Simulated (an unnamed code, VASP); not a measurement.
# Mg2Si: VASP beside the unnamed code

```
CELL_PARAMETERS angstrom
0.01518 3.16830 3.16830
3.16830 0.01518 3.16830
3.16830 3.16830 0.01518
ATOMIC_POSITIONS crystal
Si 0.00000 0.00000 0.00000
Mg 0.24982 0.24982 0.24982
Mg 0.75018 0.75018 0.75018
```

Change from the starting cell: epitaxial_111 strain -0.5%.

Alike in both runs: task single point; functional PBE; k mesh 8 × 8 × 8; occupations fermi-dirac, width 0.02 eV; no spin polarisation.

|  | VASP | unnamed code |
| --- | --- | --- |
| version | VASP 6.6.1 | unnamed code |
| potentials or method | VASP PAW PBE potentials, release 64 (Si, Mg_sv) | plane waves, PAW |
| plane-wave cutoff (eV) | 840 | 420 |
| valence electrons in the cell | 24 | 24 |

```csv
,VASP,unnamed code,unnamed code less VASP
pressure (GPa),0.9,1.2,+0.22
"traceless stress, the component that is largest in VASP (GPa)",-0.23,-0.23,0.000
```

The functional is the same, so the differences come from potentials, cutoffs and numerics.

Time and hardware:

- unnamed code: 1.5 s of wall time on 4 threads of an Arm Neoverse V1, started by `dft run input.yaml --threads 4 --pin off --max-ram 4608MiB --backend cpu --events-out ev --progress --plain --runs-dir out`.

Each run was timed once on a shared host, so it is rough. A run may also have computed things that aren't shown. The unnamed code was a development build. These times show the scale of the cost.
